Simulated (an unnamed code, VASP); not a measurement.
BP in VASP and in the unnamed code

```
B P
1.0
     0.00000    2.30684    2.30684
     2.30684    0.00000    2.30684
     2.30684    2.30684    0.00000
B P
1 1
Direct
  0.00000 0.00000 0.00000
  0.25000 0.25000 0.25000
```

Alike in both runs: task single point; functional HSE06; k mesh 6 × 6 × 6; occupations gaussian, width 0.02 eV; no spin polarisation.

|  | VASP | unnamed code |
| --- | --- | --- |
| version | VASP 6.6.1 | unnamed code |
| potentials or method | VASP PAW PBE potentials, release 64 (B, P) | scalar-relativistic, plane waves, PAW |
| plane-wave cutoff (eV) | 520 | 420 |
| valence electrons in the cell | 8 | 8 |

VASP gave:

```
gap on the k mesh at the Fermi level (eV) : 2.16
least direct gap on the mesh (eV)         : 4.26
pressure (GPa)                            : -9.6
```

Problem. Which values does the unnamed code return?

Solution. gap on the k mesh at the Fermi level (eV): 2.16; least direct gap on the mesh (eV): 4.27; pressure (GPa): -9.1.

The unnamed code's warnings: stress exchange threshold loose, stress scf threshold loose.

Cost of the runs:

- unnamed code: 3 s of wall time on 4 threads of an Arm Neoverse V2, started by `dft run input.yaml --threads 4 --pin off --max-ram 10240MiB --backend cpu --events-out ev --progress --plain --runs-dir out`.

Each run was timed once on a shared host, so it is rough. A run may also have computed things that aren't shown. The unnamed code was a development build.
